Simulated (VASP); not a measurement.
# Sc7As (P-6m2) in VASP: notebook

The runs below take Sc7As through single point, with PBE.

All numbers are computed with VASP 6.6.1; they aren't measurements. Logs are shortened: lines on timing, memory, paths and dates and some standing lists are left out, and cuts for length are marked.

### 1 The cell of the first run

Symmetry: P-6m2, No. 187, hexagonal system. Conventional cell: a = 6.440 Å, b = 6.440 Å, c = 5.051 Å, α = 90.00°, β = 90.00°, γ = 120.00°. Sc (site symmetry mm2) has 10 Sc at 3.12 to 3.27 Å and 2 As at 3.22 Å within 4.1 Å. Within 4.1 Å of Sc (site symmetry mm2) lie 2 As at 3.10 Å and 10 Sc at 3.10 to 3.34 Å. Within 4.1 Å of Sc (site symmetry -6m2) lie 12 Sc at 3.12 to 3.22 Å. As (site symmetry -6m2) has 12 Sc at 3.10 to 3.22 Å within 4.1 Å.

The cell was generated, and may not be a known phase.

### 2 Single point, PBE

File INCAR:

```
PREC = Accurate ; ENCUT = 520
EDIFF = 1E-6 ; ISMEAR = 0
SIGMA = 0.2 ; LREAL = F
LASPH = T ; NELM = 100
ALGO = Normal ; ISIF = 2
LWAVE = F ; LCHARG = F
GGA = PE ; NBANDS = 51
```

File KPOINTS:

```
Automatic mesh
0
Gamma
  3 3 3
```

File POSCAR:

```
Sc7As
1.0
    6.4398630382      0.0000000000      0.0000000000
   -3.2199315191      5.5770849880      0.0000000000
    0.0000000000      0.0000000000      5.0510625026
Sc As
7 1
Direct
   -0.0047129747      0.4976435126      0.0000000000
    0.5023564874      1.0047129747      0.0000000000
    0.5023564874      0.4976435126      0.0000000000
    0.1607062036      0.8392937964      0.5000000000
    0.1607062036      0.3214124071      0.5000000000
    0.6785875929      0.8392937964      0.5000000000
    0.6666666667      0.3333333333      0.5000000000
    0.0000000000      0.0000000000      0.0000000000
```

Potentials or basis: VASP PAW PBE potentials, release 64 (Sc_sv, As).

Started as:

```console
> cat potpaw_PBE.64/Sc_sv/POTCAR potpaw_PBE.64/As/POTCAR > POTCAR
> mpirun -np 1 vasp_std > vasp.out
```

OUTCAR:

```text
PREC = Accurate
   ENCUT = 520
   EDIFF = 1E-6
   ISMEAR = 0
   LREAL = F
   LASPH = T
   NELM = 100
   ISIF = 2
   GGA = PE

 ion  position               nearest neighbor table
   1  0.995  0.498  0.000-   7 3.12   7 3.12   5 3.16   5 3.16   4 3.16   4 3.16   3 3.17   2 3.17
                             3 3.27   2 3.27
   2  0.502  0.005  0.000-   7 3.12   7 3.12   4 3.16   4 3.16   6 3.16   6 3.16   1 3.17   3 3.17
                             3 3.27   1 3.27
   3  0.502  0.498  0.000-   7 3.12   7 3.12   5 3.16   5 3.16   6 3.16   6 3.16   1 3.17   2 3.17
                             1 3.27   2 3.27
   4  0.161  0.839  0.500-   8 3.10   8 3.10   6 3.10   5 3.10   2 3.16   2 3.16   1 3.16   1 3.16
                             7 3.22   7 3.22   6 3.34   5 3.34
   5  0.161  0.321  0.500-   8 3.10   8 3.10   4 3.10   6 3.10   1 3.16   1 3.16   3 3.16   3 3.16
                             7 3.22   7 3.22   4 3.34   6 3.34
   6  0.679  0.839  0.500-   8 3.10   8 3.10   4 3.10   5 3.10   2 3.16   2 3.16   3 3.16   3 3.16
                             7 3.22   7 3.22   4 3.34   5 3.34
   7  0.667  0.333  0.500-   1 3.12   1 3.12   3 3.12   3 3.12   2 3.12   2 3.12   5 3.22   5 3.22
                             6 3.22   4 3.22   4 3.22   6 3.22
   8  0.000  0.000  0.000-   6 3.10   6 3.10   5 3.10   5 3.10   4 3.10   4 3.10

  LATTYP: Found a hexagonal cell.
 ALAT       =     6.4398630382
 C/A-ratio  =     0.7843431565

  Lattice vectors:

 A1 = (   6.4398630382,   0.0000000000,   0.0000000000)
 A2 = (  -3.2199315191,   5.5770849880,   0.0000000000)
 A3 = (   0.0000000000,   0.0000000000,   5.0510625026)

Analysis of symmetry for initial positions (statically):
=====================================================================
 Subroutine PRICEL returns:
 Original cell was already a primitive cell.

 Routine SETGRP: Setting up the symmetry group for a
 hexagonal supercell.

 Subroutine GETGRP returns: Found 12 space group operations
 (whereof 12 operations were pure point group operations)
 out of a pool of 24 trial point group operations.

The static configuration has the point symmetry D_3h.

Analysis of symmetry for dynamics (positions and initial velocities):
=====================================================================
 Subroutine PRICEL returns:
 Original cell was already a primitive cell.

 Routine SETGRP: Setting up the symmetry group for a
 hexagonal supercell.

 Subroutine GETGRP returns: Found 12 space group operations
 (whereof 12 operations were pure point group operations)
 out of a pool of 24 trial point group operations.

The dynamic configuration has the point symmetry D_3h.

 Subroutine INISYM returns: Found 12 space group operations
 (whereof 12 operations are pure point group operations),
 and found     1 'primitive' translations

----------------------------------------------------------------------------------------

                                     Primitive cell

  volume of cell :     181.4123

  direct lattice vectors                    reciprocal lattice vectors
     6.439863038  0.000000000  0.000000000     0.155282806  0.089652570  0.000000000
    -3.219931519  5.577084988  0.000000000     0.000000000  0.179305139  0.000000000
     0.000000000  0.000000000  5.051062503     0.000000000  0.000000000  0.197978148

  length of vectors
     6.439863038  6.439863038  5.051062503     0.179305139  0.179305139  0.197978148

  position of ions in fractional coordinates (direct lattice)
     0.995287025  0.497643513  0.000000000
     0.502356487  0.004712975  0.000000000
     0.502356487  0.497643513  0.000000000
     0.160706204  0.839293796  0.500000000
     0.160706204  0.321412407  0.500000000
     0.678587593  0.839293796  0.500000000
     0.666666667  0.333333333  0.500000000
     0.000000000  0.000000000  0.000000000

  ion indices of the primitive-cell ions
   primitive index   ion index
                 1           1
                 2           2
                 3           3
                 4           4
                 5           5
                 6           6
                 7           7
                 8           8

----------------------------------------------------------------------------------------

 KPOINTS: Automatic mesh

Automatic generation of k-mesh.
 Grid dimensions read from file:
 generate k-points for:    3    3    3

 Generating k-lattice:

  Cartesian coordinates                     Fractional coordinates (reciprocal lattice)
     0.051760935  0.029884190  0.000000000     0.333333333  0.000000000  0.000000000
     0.000000000  0.059768380  0.000000000     0.000000000  0.333333333  0.000000000
     0.000000000  0.000000000  0.065992716     0.000000000  0.000000000  0.333333333

  Length of vectors
     0.059768380  0.059768380  0.065992716

  Shift w.r.t. Gamma in fractional coordinates (k-lattice)
     0.000000000  0.000000000  0.000000000

 Subroutine IBZKPT returns following result:
 ===========================================

 Found      6 irreducible k-points:

 Following reciprocal coordinates:
            Coordinates               Weight
  0.000000  0.000000  0.000000      1.000000
  0.333333  0.000000  0.000000      6.000000
  0.333333  0.333333  0.000000      2.000000
  0.000000  0.000000  0.333333      2.000000
  0.333333  0.000000  0.333333     12.000000
  0.333333  0.333333  0.333333      4.000000
   k-points           NKPTS =      6   k-points in BZ     NKDIM =      6   number of bands    NBANDS=     51
   number of dos      NEDOS =    301   number of ions     NIONS =      8
   total plane-waves  NPLWV =  92160
   dimension x,y,z NGX =    48 NGY =   48 NGZ =   40
   dimension x,y,z NGXF=    96 NGYF=   96 NGZF=   80
   ions per type =               7   1
   NGX,Y,Z   is equivalent  to a cutoff of  12.39, 12.39, 13.17 a.u.
   NGXF,Y,Z  is equivalent  to a cutoff of  24.78, 24.78, 26.33 a.u.
 SYSTEM =  unknown system
   PREC   = accura    normal or accurate (medium, high low for compatibility)
   ISTART =      0    job   : 0-new  1-cont  2-samecut
   ICHARG =      2    charge: 1-file 2-atom 10-const
   ISPIN  =      1    spin polarized calculation?
   LNONCOLLINEAR =      F non collinear calculations
   LSORBIT =      F    spin-orbit coupling
   LASPH  =      T    aspherical Exc in radial PAW
   ENCUT  =  520.0 eV  38.22 Ry    6.18 a.u.  11.97 11.97  9.39*2*pi/ulx,y,z
   NELM   =    100;   NELMIN=  2; NELMDL= -5     # of ELM steps
   EDIFF  = 0.1E-05   stopping-criterion for ELM
   LREAL  =      F    real-space projection
   EDIFFG = 0.1E-04   stopping-criterion for IOM
   NSW    =      0    number of steps for IOM
   IBRION =     -1    ionic relax: 0-MD 1-quasi-New 2-CG
   NFREE  =      0    steps in history (QN), initial steepest desc. (CG)
   ISIF   =      2    stress and relaxation
   ISYM   =      2    0-nonsym 1-usesym 2-fastsym
   POTIM  = 0.5000    time-step for ionic-motion
   TEBEG  =    0.0;   TEEND  =   0.0 temperature during run
   PSTRESS=    0.0 pullay stress
   NELECT =      82.0000    total number of electrons
   NUPDOWN=      -1.0000    fix difference up-down
   EMIN   =  10.00;   EMAX   =-10.00  energy-range for DOS
   EFERMI =   0.00;   METHOD = LEGACY
   ISMEAR =     0;   SIGMA  =   0.20  broadening in eV -4-tet -1-fermi 0-gaus
   EFERMI_NEDOS =   21; number of points for ismear=-14 and -15
   IALGO  =     38    algorithm
   IMIX   =      4    mixing-type and parameters
     AMIX     =   0.40;   BMIX     =  1.00
     AMIX_MAG =   1.60;   BMIX_MAG =  1.00
  volume/ion in A,a.u.               =      22.68       153.03
  Fermi-wavevector in a.u.,A,eV,Ry     =   1.256388  2.374230 21.476956  1.578512
  Thomas-Fermi vector in A             =   2.390099
   LORBIT       =      0    0 simple, 1 ext, 2 COOP (PROOUT), +10 PAW based schemes
   GGA     = PE    functional components
   LHFCALC =     F    Hartree Fock is set to
   AEXX    =    0.0000 exact exchange contribution
   IVDW    =     0    specifies the selected vdW correction
   LEPSILON=     F    determine dielectric tensor
   LRPA    =     F    only Hartree local field effects (RPA)
 non-spin polarized calculation
 Gauss-broadening in eV      SIGMA  =   0.20
  energy-cutoff  :      520.00
  volume of cell :      181.41
 maximum number of plane-waves:      4891
 NGX is ok and might be reduce to    48

 number of electron      82.0000014 magnetization

 Free energy of the ion-electron system (eV)
  ---------------------------------------------------
  ext. energy  EPLUGINS =         0.00000000
  ---------------------------------------------------
  free energy    TOTEN  =       -50.06831693 eV

  energy without entropy =      -49.79864847  energy(sigma->0) =      -49.93348270

 E-fermi :   4.3811     XC(G=0): -10.1728

 val. band max:        4.3808397965   @ k =   0.0000   0.0000   0.3333
 cond. band min:       4.3899275813   @ k =   0.3333   0.0000   0.3333
 fundamental gap:      0.0090877848
 Fermi energy:         4.3810669376

 k-point     1 :       0.0000    0.0000    0.0000
  band No.  band energies     occupation
      1     -45.0330      2.00000
      2     -44.9782      2.00000
      3     -44.9782      2.00000
      4     -44.9689      2.00000
      5     -44.9450      2.00000
      6     -44.9450      2.00000
[... 43 lines left out ...]
     50       5.9832      0.00000
     51       6.1436      0.00000

 k-point     2 :       0.3333    0.0000    0.0000
  band No.  band energies     occupation
      1     -45.0204      2.00000
      2     -44.9917      2.00000
      3     -44.9784      2.00000
      4     -44.9679      2.00000
      5     -44.9449      2.00000
      6     -44.9448      2.00000
[... 43 lines left out ...]
     50       5.8893      0.00000
     51       6.1810      0.00000

 k-point     3 :       0.3333    0.3333    0.0000
  band No.  band energies     occupation
      1     -45.0056      2.00000
      2     -44.9993      2.00000
      3     -44.9911      2.00000
      4     -44.9600      2.00000
      5     -44.9481      2.00000
      6     -44.9438      2.00000
[... 43 lines left out ...]
     50       5.8818      0.00000
     51       5.9899      0.00000

 k-point     4 :       0.0000    0.0000    0.3333
  band No.  band energies     occupation
      1     -45.0171      2.00000
      2     -44.9831      2.00000
      3     -44.9727      2.00000
      4     -44.9727      2.00000
      5     -44.9504      2.00000
      6     -44.9504      2.00000
[... 43 lines left out ...]
     50       5.9679      0.00000
     51       5.9883      0.00000

 k-point     5 :       0.3333    0.0000    0.3333
  band No.  band energies     occupation
      1     -45.0069      2.00000
      2     -44.9853      2.00000
      3     -44.9758      2.00000
      4     -44.9728      2.00000
      5     -44.9549      2.00000
      6     -44.9504      2.00000
[... 43 lines left out ...]
     50       5.7317      0.00000
     51       6.1447      0.00000

 k-point     6 :       0.3333    0.3333    0.3333
  band No.  band energies     occupation
      1     -44.9934      2.00000
      2     -44.9927      2.00000
      3     -44.9846      2.00000
      4     -44.9665      2.00000
      5     -44.9568      2.00000
      6     -44.9519      2.00000
[... 43 lines left out ...]
     50       5.7195      0.00000
     51       5.9106      0.00000

------------------------ aborting loop because EDIFF is reached ----------------------------------------

  FORCE on cell =-STRESS in cart. coord.  units (eV):
  Direction    XX          YY          ZZ          XY          YZ          ZX
  --------------------------------------------------------------------------------------
  -------------------------------------------------------------------------------------
  Total        0.0782825      0.0782825     -0.0910771      0.0000000      0.0000000      0.0000000
  in kB        0.6913672      0.6913672     -0.8043645      0.0000000      0.0000000      0.0000000
  external PRESSURE =       0.1927900 kB  Pullay stress =       0.0000000 kB

 VOLUME and BASIS-vectors are now :
 -----------------------------------------------------------------------------
  energy-cutoff  :      520.00
  volume of cell :      181.41
      direct lattice vectors                 reciprocal lattice vectors
     6.439863038  0.000000000  0.000000000     0.155282806  0.089652570  0.000000000
    -3.219931519  5.577084988  0.000000000     0.000000000  0.179305139  0.000000000
     0.000000000  0.000000000  5.051062503     0.000000000  0.000000000  0.197978148

 POSITION                                       TOTAL-FORCE (eV/Angst)
 -----------------------------------------------------------------------------------
      4.80713      2.77540      0.00000        -0.006662     -0.003846     -0.000000
      3.21993      0.02628      0.00000        -0.000000      0.007692      0.000000
      1.63273      2.77540      0.00000         0.006662     -0.003846     -0.000000
     -1.66754      4.68081      2.52553        -0.005793      0.003344     -0.000000
      0.00000      1.79254      2.52553        -0.000000     -0.006689      0.000000
      1.66754      4.68081      2.52553         0.005793      0.003344     -0.000000
      3.21993      1.85903      2.52553        -0.000000     -0.000000     -0.000000
      0.00000      0.00000      0.00000        -0.000000     -0.000000     -0.000000
 -----------------------------------------------------------------------------------
    total drift:                               -0.000003      0.000002      0.000000

  FREE ENERGIE OF THE ION-ELECTRON SYSTEM (eV)
  ---------------------------------------------------
  free  energy   TOTEN  =       -50.0683169267 eV

  energy  without entropy=      -49.7986484742  energy(sigma->0) =      -49.93348270
```

Wall time 45 s (1 thread of Intel Xeon 6975P-C (Granite Rapids), shared host); peak memory 0.3 GiB.

What came out:

| Quantity | Value |
| --- | --- |
| Free energy | -50.0683 eV |
| Pressure | 0.0 GPa |
| Largest force | 0.008 eV/Å |
| Band gap on the k mesh | zero (bands 41 and 42 overlap by 0.54 eV) |

Forces on the atoms (eV/Å):
```
Sc  -0.007 -0.004  0.000
Sc   0.000  0.008  0.000
Sc   0.007 -0.004  0.000
Sc  -0.006  0.003  0.000
Sc   0.000 -0.007  0.000
Sc   0.006  0.003  0.000
Sc   0.000  0.000  0.000
As   0.000  0.000  0.000
```

Caveat: the k points lie up to 0.41 Å⁻¹ apart, too coarse for converged energies and pressures of a metal.

### 3 Single point, PBE

This run uses another cell than the first one, of 23.97 Å³/atom.

File INCAR:

```
PREC = Accurate ; ENCUT = 520
EDIFF = 1E-7 ; ISMEAR = 0
SIGMA = 0.2 ; LREAL = False
LASPH = True ; NELM = 60
ALGO = Normal ; ISIF = 2
LWAVE = False ; LCHARG = False
GGA = PE ; NBANDS = 51
```

File KPOINTS:

```
Automatic mesh
0
Gamma
  6 6 1
```

File POSCAR:

```
Sc7As
1.0
    3.3755844867      0.0000000000      0.0000000000
   -1.6877922434      2.9233419181      0.0000000000
    0.0000000000      0.0000000000     19.4324764750
Sc As
7 1
Direct
    0.0000000000      0.0000000000      0.3676357930
    0.6666666667      0.3333333333      0.5000000000
    0.0000000000      0.0000000000      0.6323642070
    0.6666666667      0.3333333333      0.7635372376
    0.0000000000      0.0000000000      0.9005330545
    0.0000000000      0.0000000000      0.0994669455
    0.6666666667      0.3333333333      0.2364627624
    0.3333333333      0.6666666667      0.0000000000
```

Potentials or basis: VASP PAW PBE potentials, release 64 (Sc_sv, As).

Started as:

```console
> cat potpaw_PBE.64/Sc_sv/POTCAR potpaw_PBE.64/As/POTCAR > POTCAR
> mpirun -np 1 vasp_std > vasp.out
```

Wall time 75 s (1 thread of Intel Xeon 6975P-C (Granite Rapids), shared host); peak memory 0.34 GiB.

Results (log left out):

```yaml
Free_energy: -50.1211 eV
Pressure: 0.0 GPa
Largest_force: 0.029 eV/Å
Band_gap_on_the_k_mesh: zero (bands 41 and 42 overlap by 1.00 eV)
```

Forces in eV/Å, atoms in the order of the input:
```
Sc   0.000  0.000  0.005
Sc   0.000  0.000  0.000
Sc   0.000  0.000 -0.005
Sc   0.000  0.000 -0.006
Sc   0.000  0.000  0.029
Sc   0.000  0.000 -0.029
Sc   0.000  0.000  0.006
As   0.000  0.000  0.000
```

Stress tensor (GPa, compression positive):
```
 0.09  0.00  0.00
 0.00  0.09  0.00
 0.00  0.00 -0.11
```

Levels at points of the mesh, in eV from the Fermi level:
```tsv
k point	band 37	band 38	band 39	band 40	band 41	band 42	band 43	band 44	band 45	band 46
(0.00, 0.00, 0.00)	0.04	0.48	0.48	0.64	0.70	1.15	1.28	1.40	1.40	1.42
(0.50, 0.00, 0.00)	-0.77	-0.60	-0.43	-0.40	-0.37	-0.18	-0.17	0.00	0.09	1.03
```

The gap in the log of VASP goes by the Fermi energy; the results here count the filled bands.